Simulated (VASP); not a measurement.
# InSb in VASP: single point with PBE+D3(BJ)

Aim: the single point of InSb with PBE+D3(BJ).

Everything below comes from runs of VASP 6.6.1. Logs are shortened: lines on timing, memory, paths and dates and some standing lists are left out, and cuts for length are marked.

## (1) The cell of the first run

The cell holds a slab with vacuum, 4 atoms: a = 4.645 Å, b = 4.645 Å, c = 19.049 Å, α = 90.00°, β = 90.00°, γ = 120.00°.

## (2) Single point, PBE+D3(BJ) (layers slid over each other, then relaxed in part)

The input, INCAR:

```
PREC = Accurate
ENCUT = 400
EDIFF = 1E-6
ISMEAR = 0
SIGMA = 0.05
LREAL = F
LASPH = T
NELM = 120
ALGO = Normal
ISIF = 2
LWAVE = F
LCHARG = F
LDIPOL = T
IDIPOL = 3
DIPOL = 0.5 0.5 0.354
GGA = PE
IVDW = 12
NBANDS = 26
GGA_COMPAT = F
NELMDL = -8
```

The input, KPOINTS:

```
regular mesh
0
Gamma
  6 6 1
```

The input, POSCAR:

```
InSb
1.0
    4.6453220799      0.0000000000      0.0000000000
   -2.3226610400      4.0229669299      0.0000000000
    0.0000000000      0.0000000000     19.0491156800
In Sb
2 2
Direct
    0.3333333333      0.6666666667      0.2809231254
    0.6666666667      1.3333333333      0.4709911541
    0.6666666667      0.3333333333      0.2362314385
    1.0000000000      1.0000000000      0.4262663854
```

Potentials or basis: VASP PAW PBE potentials, release 64 (In_d, Sb).

Command:

```
$ cat potpaw_PBE.64/In_d/POTCAR potpaw_PBE.64/Sb/POTCAR > POTCAR
$ mpirun -np 1 vasp_std > vasp.out
```

OUTCAR:

```text
PREC = Accurate
   ENCUT = 400
   EDIFF = 1E-6
   ISMEAR = 0
   LREAL = F
   LASPH = T
   NELM = 120
   ISIF = 2
   GGA = PE
   IVDW = 12
   NELMDL = -8
 IVDW          = 12

 ion  position               nearest neighbor table
   1  0.333  0.667  0.281-   3 2.81   3 2.81   3 2.81   4 3.85   4 3.85   4 3.85
   2  0.667  0.333  0.471-   4 2.81   4 2.81   4 2.81
   3  0.667  0.333  0.236-   1 2.81   1 2.81   1 2.81
   4  0.000  0.000  0.426-   2 2.81   2 2.81   2 2.81   1 3.85   1 3.85   1 3.85

  LATTYP: Found a hexagonal cell.
 ALAT       =     4.6453220799
 C/A-ratio  =     4.1007093485

  Lattice vectors:

 A1 = (   4.6453220799,   0.0000000000,   0.0000000000)
 A2 = (  -2.3226610400,   4.0229669299,   0.0000000000)
 A3 = (   0.0000000000,   0.0000000000,  19.0491156800)

Analysis of symmetry for initial positions (statically):
=====================================================================
 Subroutine PRICEL returns:
 Original cell was already a primitive cell.

 Routine SETGRP: Setting up the symmetry group for a
 hexagonal supercell.

 Subroutine GETGRP returns: Found  6 space group operations
 (whereof  6 operations were pure point group operations)
 out of a pool of 24 trial point group operations.

The static configuration has the point symmetry C_3v.

Analysis of symmetry for dynamics (positions and initial velocities):
=====================================================================
 Subroutine PRICEL returns:
 Original cell was already a primitive cell.

 Routine SETGRP: Setting up the symmetry group for a
 hexagonal supercell.

 Subroutine GETGRP returns: Found  6 space group operations
 (whereof  6 operations were pure point group operations)
 out of a pool of 24 trial point group operations.

The dynamic configuration has the point symmetry C_3v.

 Subroutine INISYM returns: Found  6 space group operations
 (whereof  6 operations are pure point group operations),
 and found     1 'primitive' translations

----------------------------------------------------------------------------------------

                                     Primitive cell

  volume of cell :     355.9894

  direct lattice vectors                    reciprocal lattice vectors
     4.645322080  0.000000000  0.000000000     0.215270326  0.124286381  0.000000000
    -2.322661040  4.022966930  0.000000000     0.000000000  0.248572762  0.000000000
     0.000000000  0.000000000 19.049115680     0.000000000  0.000000000  0.052495875

  length of vectors
     4.645322080  4.645322080 19.049115680     0.248572762  0.248572762  0.052495875

  position of ions in fractional coordinates (direct lattice)
     0.333333333  0.666666667  0.280923125
     0.666666667  0.333333333  0.470991154
     0.666666667  0.333333333  0.236231438
     0.000000000  0.000000000  0.426266385

  ion indices of the primitive-cell ions
   primitive index   ion index
                 1           1
                 2           2
                 3           3
                 4           4

----------------------------------------------------------------------------------------

 KPOINTS: regular mesh

Automatic generation of k-mesh.
 Grid dimensions read from file:
 generate k-points for:    6    6    1

 Generating k-lattice:

  Cartesian coordinates                     Fractional coordinates (reciprocal lattice)
     0.035878388  0.020714397  0.000000000     0.166666667  0.000000000  0.000000000
     0.000000000  0.041428794  0.000000000     0.000000000  0.166666667  0.000000000
     0.000000000  0.000000000  0.052495875     0.000000000  0.000000000  1.000000000

  Length of vectors
     0.041428794  0.041428794  0.052495875

  Shift w.r.t. Gamma in fractional coordinates (k-lattice)
     0.000000000  0.000000000  0.000000000

 Subroutine IBZKPT returns following result:
 ===========================================

 Found      7 irreducible k-points:

 Following reciprocal coordinates:
            Coordinates               Weight
  0.000000  0.000000  0.000000      1.000000
  0.166667 -0.000000  0.000000      6.000000
  0.333333  0.000000  0.000000      6.000000
  0.500000  0.000000  0.000000      3.000000
  0.166667  0.166667  0.000000      6.000000
  0.333333  0.166667  0.000000     12.000000
  0.333333  0.333333  0.000000      2.000000
   k-points           NKPTS =      7   k-points in BZ     NKDIM =      7   number of bands    NBANDS=     26
   number of dos      NEDOS =    301   number of ions     NIONS =      4
   total plane-waves  NPLWV = 113400
   dimension x,y,z NGX =    30 NGY =   30 NGZ =  126
   dimension x,y,z NGXF=    60 NGYF=   60 NGZF=  252
   ions per type =               2   2
   NGX,Y,Z   is equivalent  to a cutoff of  10.74, 10.74, 11.00 a.u.
   NGXF,Y,Z  is equivalent  to a cutoff of  21.47, 21.47, 21.99 a.u.
 SYSTEM =  unknown system
   PREC   = accura    normal or accurate (medium, high low for compatibility)
   ISTART =      0    job   : 0-new  1-cont  2-samecut
   ICHARG =      2    charge: 1-file 2-atom 10-const
   ISPIN  =      1    spin polarized calculation?
   LNONCOLLINEAR =      F non collinear calculations
   LSORBIT =      F    spin-orbit coupling
   LASPH  =      T    aspherical Exc in radial PAW
   ENCUT  =  400.0 eV  29.40 Ry    5.42 a.u.   7.58  7.58 31.06*2*pi/ulx,y,z
   NELM   =    120;   NELMIN=  2; NELMDL= -8     # of ELM steps
   EDIFF  = 0.1E-05   stopping-criterion for ELM
   LREAL  =      F    real-space projection
   EDIFFG = 0.1E-04   stopping-criterion for IOM
   NSW    =      0    number of steps for IOM
   IBRION =     -1    ionic relax: 0-MD 1-quasi-New 2-CG
   NFREE  =      0    steps in history (QN), initial steepest desc. (CG)
   ISIF   =      2    stress and relaxation
   ISYM   =      2    0-nonsym 1-usesym 2-fastsym
   POTIM  = 0.5000    time-step for ionic-motion
   TEBEG  =    0.0;   TEEND  =   0.0 temperature during run
   PSTRESS=    0.0 pullay stress
   NELECT =      36.0000    total number of electrons
   NUPDOWN=      -1.0000    fix difference up-down
   EMIN   =  10.00;   EMAX   =-10.00  energy-range for DOS
   EFERMI =   0.00;   METHOD = LEGACY
   ISMEAR =     0;   SIGMA  =   0.05  broadening in eV -4-tet -1-fermi 0-gaus
   EFERMI_NEDOS =   21; number of points for ismear=-14 and -15
   IALGO  =     38    algorithm
   IMIX   =      4    mixing-type and parameters
     AMIX     =   0.40;   BMIX     =  1.00
     AMIX_MAG =   1.60;   BMIX_MAG =  1.00
  volume/ion in A,a.u.               =      89.00       600.58
  Fermi-wavevector in a.u.,A,eV,Ry     =   0.762717  1.441326  7.915011  0.581737
  Thomas-Fermi vector in A             =   1.862240
   LORBIT       =      0    0 simple, 1 ext, 2 COOP (PROOUT), +10 PAW based schemes
   GGA     = PE    functional components
   LHFCALC =     F    Hartree Fock is set to
   AEXX    =    0.0000 exact exchange contribution
   IVDW    =    12    specifies the selected vdW correction
   LEPSILON=     F    determine dielectric tensor
   LRPA    =     F    only Hartree local field effects (RPA)
 non-spin polarized calculation
 Gauss-broadening in eV      SIGMA  =   0.05
  energy-cutoff  :      400.00
  volume of cell :      355.99
 maximum number of plane-waves:      6493
   NGX = 15   NGY = 15   NGZ = 63

 number of electron      36.0000013 magnetization

 dipolmoment           0.000000      0.000000     -0.103768 electrons x Angstroem

 Free energy of the ion-electron system (eV)
  ---------------------------------------------------
  ext. energy  EPLUGINS =         0.00000000
  ---------------------------------------------------
  free energy    TOTEN  =       -12.40576342 eV

  energy without entropy =      -12.40576342  energy(sigma->0) =      -12.40576342

 E-fermi :  -0.8307     XC(G=0):  -4.0293

 val. band max:       -1.0206412890   @ k =   0.0000   0.0000   0.0000
 cond. band min:      -0.6382374222   @ k =   0.5000   0.0000   0.0000
 fundamental gap:      0.3824038668
 Fermi energy:        -0.8306837436

 k-point     1 :       0.0000    0.0000    0.0000
  band No.  band energies     occupation
      1     -15.5326      2.00000
      2     -15.4771      2.00000
      3     -15.4771      2.00000
      4     -15.3962      2.00000
      5     -15.3962      2.00000
      6     -15.2362      2.00000
[... 18 lines left out ...]
     25       3.3471      0.00000
     26       3.3556      0.00000

 k-point     2 :       0.1667   -0.0000    0.0000
  band No.  band energies     occupation
      1     -15.5287      2.00000
      2     -15.4831      2.00000
      3     -15.4768      2.00000
      4     -15.3990      2.00000
      5     -15.3903      2.00000
      6     -15.2326      2.00000
[... 18 lines left out ...]
     25       3.4094      0.00000
     26       3.6733      0.00000

 k-point     3 :       0.3333    0.0000    0.0000
  band No.  band energies     occupation
      1     -15.5238      2.00000
      2     -15.4924      2.00000
      3     -15.4765      2.00000
      4     -15.4043      2.00000
      5     -15.3780      2.00000
      6     -15.2292      2.00000
[... 18 lines left out ...]
     25       4.3111      0.00000
     26       4.5269      0.00000

 k-point     4 :       0.5000    0.0000    0.0000
  band No.  band energies     occupation
      1     -15.5241      2.00000
      2     -15.4943      2.00000
      3     -15.4766      2.00000
      4     -15.4069      2.00000
      5     -15.3716      2.00000
      6     -15.2307      2.00000
[... 18 lines left out ...]
     25       4.7826      0.00000
     26       5.0485      0.00000

 k-point     5 :       0.1667    0.1667    0.0000
  band No.  band energies     occupation
      1     -15.5237      2.00000
      2     -15.4905      2.00000
      3     -15.4772      2.00000
      4     -15.4021      2.00000
      5     -15.3822      2.00000
      6     -15.2284      2.00000
[... 18 lines left out ...]
     25       3.6701      0.00000
     26       4.4133      0.00000

 k-point     6 :       0.3333    0.1667    0.0000
  band No.  band energies     occupation
      1     -15.5211      2.00000
      2     -15.4950      2.00000
      3     -15.4782      2.00000
      4     -15.4048      2.00000
      5     -15.3746      2.00000
      6     -15.2271      2.00000
[... 18 lines left out ...]
     25       4.6145      0.00000
     26       4.9151      0.00000

 k-point     7 :       0.3333    0.3333    0.0000
  band No.  band energies     occupation
      1     -15.5182      2.00000
      2     -15.4964      2.00000
      3     -15.4800      2.00000
      4     -15.4036      2.00000
      5     -15.3749      2.00000
      6     -15.2241      2.00000
[... 18 lines left out ...]
     25       4.7936      0.00000
     26       4.9004      0.00000

------------------------ aborting loop because EDIFF is reached ----------------------------------------

 vacuum level on the upper side and lower side of the slab       (xc-potential included)        -0.496         0.410

 Edisp (eV)   -0.91310

 E8    (eV) :    -0.4601

  FORCE on cell =-STRESS in cart. coord.  units (eV):
  Direction    XX          YY          ZZ          XY          YZ          ZX
  --------------------------------------------------------------------------------------
  -------------------------------------------------------------------------------------
  Total      -0.39863    -0.39863    -0.04640     0.00000    -0.00000    -0.00000
  in kB      -1.79409    -1.79409    -0.20885     0.00000    -0.00000    -0.00000
  external pressure =       -1.27 kB  Pullay stress =        0.00 kB

 VOLUME and BASIS-vectors are now :
 -----------------------------------------------------------------------------
  energy-cutoff  :      400.00
  volume of cell :      355.99
      direct lattice vectors                 reciprocal lattice vectors
     4.645322080  0.000000000  0.000000000     0.215270326  0.124286381  0.000000000
    -2.322661040  4.022966930  0.000000000     0.000000000  0.248572762  0.000000000
     0.000000000  0.000000000 19.049115680     0.000000000  0.000000000  0.052495875

 POSITION                                       TOTAL-FORCE (eV/Angst)
 -----------------------------------------------------------------------------------
     -0.00000      2.68198      5.35134         0.000000      0.000000      0.000542
      2.32266      1.34099      8.97196         0.000000      0.000000      0.006019
      2.32266      1.34099      4.50000        -0.000000      0.000000     -0.000566
      0.00000      0.00000      8.12000        -0.000000     -0.000000     -0.005995
 -----------------------------------------------------------------------------------
    total drift:                                0.000001     -0.000001      0.003779

  FREE ENERGIE OF THE ION-ELECTRON SYSTEM (eV)
  ---------------------------------------------------
  free  energy   TOTEN  =       -13.3188657674 eV

  energy  without entropy=      -13.3188657657  energy(sigma->0) =      -13.31886577

 vacuum level on the upper side and lower side of the slab         3.073         4.076
```

Wall time 2.3 min (1 thread of Intel Xeon (Emerald Rapids), shared host); peak memory 0.34 GiB.

What came out:

```
Free energy                : -13.3189 eV
Largest force              : 0.006 eV/Å
Band gap on the k mesh     : 0.38 eV (least direct gap 0.61 eV)
Dispersion energy per atom : -0.228 eV
```

Forces on the atoms (eV/Å):
```
In   0.000  0.000  0.001
In   0.000  0.000  0.006
Sb   0.000  0.000 -0.001
Sb   0.000  0.000 -0.006
```

Caveat: the cell differs from its parent crystal (layers slid over each other, then relaxed in part); semilocal functionals underestimate gaps, and a narrow one can read as zero; spin-orbit coupling is left out, which moves the levels of the heavy elements.
